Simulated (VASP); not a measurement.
Write the native input for VASP 6.6.1 that does the following.

| Quantity | Value |
| --- | --- |
| Task | single point |
| Functional | PBE |
| Dispersion | D3(BJ) |
| Potentials or basis | VASP PAW PBE potentials, release 64 (H) |
| Cutoff | 400 eV |
| k mesh | 1 × 1 × 1 |
| Occupations | gaussian, width 0.02 eV |
| Spin | no spin polarisation |
| Dipole correction | no |
| Further INCAR settings | ALGO = Normal; EDIFF = 1e-06; NBANDS = 8; NELMDL = -8 |

The structure of H2 lies in POSCAR:

```
H
1.0
   10.0000000000      0.0000000000      0.0000000000
    0.0000000000     10.0000000000      0.0000000000
    0.0000000000      0.0000000000     10.0000000000
H
2
Direct
    0.5000000000      0.5000000000      0.4650000000
    0.5000000000      0.5000000000      0.5350000000
```

One way to write it, as run:

INCAR

```
PREC = Accurate ; ENCUT = 400
EDIFF = 1E-6 ; ISMEAR = 0
SIGMA = 0.02 ; LREAL = F
LASPH = T ; NELM = 120
ALGO = Normal ; ISIF = 2
LWAVE = F ; LCHARG = F
GGA = PE ; IVDW = 12
NBANDS = 8 ; GGA_COMPAT = F
NELMDL = -8
```

KPOINTS

```
Automatic mesh
0
Gamma
  1 1 1
```

Potentials or basis: VASP PAW PBE potentials, release 64 (H).

The run is started by

```console
$ cat potpaw_PBE.64/H/POTCAR > POTCAR
$ mpirun -np 1 vasp_gam > vasp.out
```

It gave:

```yaml
Largest_force: 2.038 eV/Å
Gap_between_the_frontier_levels: 10.38 eV
Dispersion_energy_per_atom: -0.001 eV
```

It took 34 s on 1 thread of Intel Xeon 8481C, on a shared host, peak memory 0.62 GiB.
